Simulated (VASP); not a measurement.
# ZnSe (F-43m) in VASP: single point with PBE

Aim: the single point of ZnSe with PBE.

Everything below comes from runs of VASP 6.6.1. Logs are shortened: lines on timing, memory, paths and dates and some standing lists are left out, and cuts for length are marked.

## 1. The cell of the first run

It takes space group F-43m (No. 216, cubic). Conventional cell: a = 5.732 Å, b = 5.732 Å, c = 5.732 Å, α = 90.00°, β = 90.00°, γ = 90.00°. Zn (site symmetry -43m) has 4 Se at 2.48 Å within 3.3 Å. Within 3.3 Å of Se (site symmetry -43m) lie 4 Zn at 2.48 Å.

## 2. Single point, PBE

File INCAR:

```
SYSTEM = ZnSe
  ALGO = Normal
  EDIFF = 1E-7
  ENCUT = 520
  GGA = PE
  ISIF = 2
  ISMEAR = 0
  LASPH = .True.
  LCHARG = .False.
  LREAL = Auto
  LWAVE = .False.
  NBANDS = 166
  NELM = 60
  PREC = Accurate
  SIGMA = 0.02
```

File KPOINTS:

```
Automatic mesh
0
Gamma
  2 2 2
  0.5 0.5 0.5
```

File POSCAR:

```
ZnSe
1.0
   -5.7317611755      5.7317611755     -5.7317611755
   -5.7317611755     -5.7317611755      5.7317611755
    5.7317611755      5.7317611755      5.7317611755
Zn Se
16 16
Direct
    0.7500000000      0.7500000000      0.5000000000
    0.5000000000      0.0000000000      0.5000000000
    0.5000000000      0.7500000000      0.7500000000
    0.2500000000      0.2500000000      0.5000000000
    0.2500000000      0.0000000000      0.7500000000
    0.2500000000      0.7500000000      0.0000000000
    0.0000000000      0.5000000000      0.5000000000
    0.0000000000      0.2500000000      0.7500000000
    0.0000000000      0.0000000000      0.0000000000
    0.0000000000      0.7500000000      0.2500000000
    0.7500000000      0.5000000000      0.7500000000
    0.7500000000      0.2500000000      0.0000000000
    0.7500000000      0.0000000000      0.2500000000
    0.5000000000      0.5000000000      0.0000000000
    0.5000000000      0.2500000000      0.2500000000
    0.2500000000      0.5000000000      0.2500000000
    0.0000000000      0.0000000000      0.7500000000
    0.7500000000      0.2500000000      0.7500000000
    0.7500000000      0.0000000000      0.0000000000
    0.5000000000      0.5000000000      0.7500000000
    0.5000000000      0.2500000000      0.0000000000
    0.5000000000      0.0000000000      0.2500000000
    0.2500000000      0.7500000000      0.7500000000
    0.2500000000      0.5000000000      0.0000000000
    0.2500000000      0.2500000000      0.2500000000
    0.2500000000      0.0000000000      0.5000000000
    0.0000000000      0.7500000000      0.0000000000
    0.0000000000      0.5000000000      0.2500000000
    0.0000000000      0.2500000000      0.5000000000
    0.7500000000      0.7500000000      0.2500000000
    0.7500000000      0.5000000000      0.5000000000
    0.5000000000      0.7500000000      0.5000000000
```

Potentials or basis: VASP PAW PBE potentials, release 64 (Zn, Se).

Launch:

```bash
cat potpaw_PBE.64/Zn/POTCAR potpaw_PBE.64/Se/POTCAR > POTCAR
mpirun -np 1 vasp_std > vasp.out
```

OUTCAR:

```text
SYSTEM = ZnSe
   EDIFF = 1E-7
   ENCUT = 520
   GGA = PE
   ISIF = 2
   ISMEAR = 0
   LASPH = .True.
   LREAL = Auto
   NELM = 60
   PREC = Accurate

 ion  position               nearest neighbor table
   1  0.750  0.750  0.500-  17 2.48  30 2.48  31 2.48  32 2.48
   2  0.500  0.000  0.500-  18 2.48  22 2.48  26 2.48  32 2.48
   3  0.500  0.750  0.750-  19 2.48  20 2.48  23 2.48  32 2.48
   4  0.250  0.250  0.500-  20 2.48  25 2.48  26 2.48  29 2.48
   5  0.250  0.000  0.750-  17 2.48  21 2.48  23 2.48  26 2.48
   6  0.250  0.750  0.000-  22 2.48  23 2.48  24 2.48  27 2.48
[... 24 lines left out ...]
  31  0.750  0.500  0.500-   1 2.48   7 2.48  11 2.48  15 2.48
  32  0.500  0.750  0.500-   1 2.48   2 2.48   3 2.48  16 2.48

  LATTYP: Found a body centered cubic cell.
 ALAT       =    11.4635223510

  Lattice vectors:

 A1 = (  -5.7317611755,   5.7317611755,  -5.7317611755)
 A2 = (  -5.7317611755,  -5.7317611755,   5.7317611755)
 A3 = (   5.7317611755,   5.7317611755,   5.7317611755)

Analysis of symmetry for initial positions (statically):
=====================================================================
 Subroutine PRICEL returns following result:

  LATTYP: Found a face centered cubic cell.
 ALAT       =     5.7317611755

  Lattice vectors:

 A1 = (   0.0000000000,  -2.8658805877,   2.8658805877)
 A2 = (   2.8658805877,  -2.8658805877,  -0.0000000000)
 A3 = (   2.8658805877,   0.0000000000,   2.8658805877)

  16 primitive cells build up your supercell.

 Routine SETGRP: Setting up the symmetry group for a
 body centered cubic supercell.

 Subroutine GETGRP returns: Found 24 space group operations
 (whereof 24 operations were pure point group operations)
 out of a pool of 48 trial point group operations.

The static configuration has the point symmetry T_d .

Analysis of symmetry for dynamics (positions and initial velocities):
=====================================================================
 Subroutine PRICEL returns following result:

  LATTYP: Found a face centered cubic cell.
 ALAT       =     5.7317611755

  Lattice vectors:

 A1 = (   0.0000000000,  -2.8658805877,   2.8658805877)
 A2 = (   2.8658805877,  -2.8658805877,  -0.0000000000)
 A3 = (   2.8658805877,   0.0000000000,   2.8658805877)

  16 primitive cells build up your supercell.

 Routine SETGRP: Setting up the symmetry group for a
 body centered cubic supercell.

 Subroutine GETGRP returns: Found 24 space group operations
 (whereof 24 operations were pure point group operations)
 out of a pool of 48 trial point group operations.

The dynamic configuration has the point symmetry T_d .

 Subroutine INISYM returns: Found 24 space group operations
 (whereof 24 operations are pure point group operations),
 and found    16 'primitive' translations

----------------------------------------------------------------------------------------

                                     Primitive cell

  volume of cell :      47.0765

  direct lattice vectors                    reciprocal lattice vectors
     0.000000000 -2.865880588  2.865880588    -0.174466446 -0.174466446  0.174466446
     2.865880588 -2.865880588 -0.000000000     0.174466446 -0.174466446 -0.174466446
     2.865880588  0.000000000  2.865880588     0.174466446  0.174466446  0.174466446

  length of vectors
     4.052967195  4.052967195  4.052967195     0.302184748  0.302184748  0.302184748

  position of ions in fractional coordinates (direct lattice)
     1.000000000  0.000000000  1.000000000
     0.250000000  0.250000000  0.250000000

  ion indices of the primitive-cell ions
   primitive index   ion index
                 1           1
                 2          32

----------------------------------------------------------------------------------------

 KPOINTS: Automatic mesh

Automatic generation of k-mesh.
 Grid dimensions read from file:
 generate k-points for:    2    2    2

 Generating k-lattice:

  Cartesian coordinates                     Fractional coordinates (reciprocal lattice)
    -0.043616611  0.043616611  0.000000000     0.500000000  0.000000000  0.000000000
    -0.043616611  0.000000000  0.043616611     0.000000000  0.500000000  0.000000000
     0.000000000  0.043616611  0.043616611     0.000000000  0.000000000  0.500000000

  Length of vectors
     0.061683203  0.061683203  0.061683203

  Shift w.r.t. Gamma in fractional coordinates (k-lattice)
     0.500000000  0.500000000  0.500000000

 Subroutine IBZKPT returns following result:
 ===========================================

 Found      2 irreducible k-points:

 Following reciprocal coordinates:
            Coordinates               Weight
  0.250000  0.250000  0.250000      2.000000
 -0.250000  0.250000  0.250000      6.000000
   k-points           NKPTS =      2   k-points in BZ     NKDIM =      2   number of bands    NBANDS=    166
   number of dos      NEDOS =    301   number of ions     NIONS =     32
   total plane-waves  NPLWV = 512000
   dimension x,y,z NGX =    80 NGY =   80 NGZ =   80
   dimension x,y,z NGXF=   160 NGYF=  160 NGZF=  160
   ions per type =              16  16
   NGX,Y,Z   is equivalent  to a cutoff of  13.40, 13.40, 13.40 a.u.
   NGXF,Y,Z  is equivalent  to a cutoff of  26.79, 26.79, 26.79 a.u.
 SYSTEM =  ZnSe
   PREC   = accura    normal or accurate (medium, high low for compatibility)
   ISTART =      0    job   : 0-new  1-cont  2-samecut
   ICHARG =      2    charge: 1-file 2-atom 10-const
   ISPIN  =      1    spin polarized calculation?
   LNONCOLLINEAR =      F non collinear calculations
   LSORBIT =      F    spin-orbit coupling
   LASPH  =      T    aspherical Exc in radial PAW
   ENCUT  =  520.0 eV  38.22 Ry    6.18 a.u.  18.46 18.46 18.46*2*pi/ulx,y,z
   NELM   =     60;   NELMIN=  2; NELMDL= -5     # of ELM steps
   EDIFF  = 0.1E-06   stopping-criterion for ELM
   LREAL  =      T    real-space projection
   EDIFFG = 0.1E-05   stopping-criterion for IOM
   NSW    =      0    number of steps for IOM
   IBRION =     -1    ionic relax: 0-MD 1-quasi-New 2-CG
   NFREE  =      0    steps in history (QN), initial steepest desc. (CG)
   ISIF   =      2    stress and relaxation
   ISYM   =      2    0-nonsym 1-usesym 2-fastsym
   POTIM  = 0.5000    time-step for ionic-motion
   TEBEG  =    0.0;   TEEND  =   0.0 temperature during run
   PSTRESS=    0.0 pullay stress
   NELECT =     288.0000    total number of electrons
   NUPDOWN=      -1.0000    fix difference up-down
   EMIN   =  10.00;   EMAX   =-10.00  energy-range for DOS
   EFERMI =   0.00;   METHOD = LEGACY
   ISMEAR =     0;   SIGMA  =   0.02  broadening in eV -4-tet -1-fermi 0-gaus
   EFERMI_NEDOS =   21; number of points for ismear=-14 and -15
   IALGO  =     38    algorithm
   IMIX   =      4    mixing-type and parameters
     AMIX     =   0.40;   BMIX     =  1.00
     AMIX_MAG =   1.60;   BMIX_MAG =  1.00
  volume/ion in A,a.u.               =      23.54       158.84
  Fermi-wavevector in a.u.,A,eV,Ry     =   1.188222  2.245414 19.209677  1.411871
  Thomas-Fermi vector in A             =   2.324356
   LORBIT       =      0    0 simple, 1 ext, 2 COOP (PROOUT), +10 PAW based schemes
   GGA     = PE    functional components
   LHFCALC =     F    Hartree Fock is set to
   AEXX    =    0.0000 exact exchange contribution
   IVDW    =     0    specifies the selected vdW correction
   LEPSILON=     F    determine dielectric tensor
   LRPA    =     F    only Hartree local field effects (RPA)
 non-spin polarized calculation
 Gauss-broadening in eV      SIGMA  =   0.02
  energy-cutoff  :      520.00
  volume of cell :      753.22
 maximum number of plane-waves:     20329
 NGX is ok and might be reduce to    80

 number of electron     287.9999705 magnetization

 Free energy of the ion-electron system (eV)
  ---------------------------------------------------
  ext. energy  EPLUGINS =         0.00000000
  ---------------------------------------------------
  free energy    TOTEN  =       -96.55371850 eV

  energy without entropy =      -96.55371850  energy(sigma->0) =      -96.55371850

 E-fermi :   1.0250     XC(G=0):  -9.1685

 val. band max:        0.9308383634   @ k =  -0.2500   0.2500   0.2500
 cond. band min:       3.9090303181   @ k =  -0.2500   0.2500   0.2500
 fundamental gap:      2.9781919548
 Fermi energy:         1.0250278042

 k-point     1 :       0.2500    0.2500    0.2500
  band No.  band energies     occupation
      1     -11.3821      2.00000
      2     -11.3821      2.00000
      3     -11.3821      2.00000
      4     -11.3821      2.00000
      5     -10.8711      2.00000
      6     -10.8711      2.00000
[... 148 lines left out ...]
    155       5.0671      0.00000
    156       5.0671      0.00000

 k-point     2 :      -0.2500    0.2500    0.2500
  band No.  band energies     occupation
      1     -11.5943      2.00000
      2     -11.1921      2.00000
      3     -11.1921      2.00000
      4     -11.1921      2.00000
      5     -11.1921      2.00000
      6     -10.9960      2.00000
[... 148 lines left out ...]
    155       5.3280      0.00000
    156       5.3280      0.00000
 [bands above 156 left out]

------------------------ aborting loop because EDIFF is reached ----------------------------------------

  FORCE on cell =-STRESS in cart. coord.  units (eV):
  Direction    XX          YY          ZZ          XY          YZ          ZX
  --------------------------------------------------------------------------------------
  -------------------------------------------------------------------------------------
  Total        1.2502976      1.2502976      1.2502976      0.0000000      0.0000000      0.0000000
  in kB        2.6594983      2.6594983      2.6594983      0.0000000      0.0000000      0.0000000
  external PRESSURE =       2.6594983 kB  Pullay stress =       0.0000000 kB

 VOLUME and BASIS-vectors are now :
 -----------------------------------------------------------------------------
  energy-cutoff  :      520.00
  volume of cell :      753.22
      direct lattice vectors                 reciprocal lattice vectors
    -5.731761175  5.731761175 -5.731761175    -0.087233223  0.087233223  0.000000000
    -5.731761175 -5.731761175  5.731761175    -0.087233223  0.000000000  0.087233223
     5.731761175  5.731761175  5.731761175     0.000000000  0.087233223  0.087233223

 POSITION                                       TOTAL-FORCE (eV/Angst)
 -----------------------------------------------------------------------------------
     -5.73176      2.86588      2.86588        -0.000000     -0.000000     -0.000000
      0.00000      5.73176      0.00000         0.000000     -0.000000     -0.000000
     -2.86588      2.86588      5.73176        -0.000000     -0.000000     -0.000000
      0.00000      2.86588      2.86588        -0.000000     -0.000000      0.000000
      2.86588      5.73176      2.86588         0.000000     -0.000000     -0.000000
     -5.73176     -2.86588      2.86588        -0.000000     -0.000000      0.000000
[... 24 lines left out ...]
     -4.29882      4.29882      1.43294         0.000000      0.000000      0.000000
     -4.29882      1.43294      4.29882         0.000000      0.000000     -0.000000
 -----------------------------------------------------------------------------------
    total drift:                               -0.000028      0.000029      0.000029

  FREE ENERGIE OF THE ION-ELECTRON SYSTEM (eV)
  ---------------------------------------------------
  free  energy   TOTEN  =       -96.5537185018 eV

  energy  without entropy=      -96.5537185017  energy(sigma->0) =      -96.55371850
```

It took 23 min on 1 thread of Intel Xeon 8259CL, shared host; peak memory 1 GiB.

Results:

* Free energy: -96.5537 eV
* Pressure: 0.3 GPa
* Band gap on the k mesh: 2.98 eV

Caveat: a shifted mesh leaves out Γ, where band edges can lie.
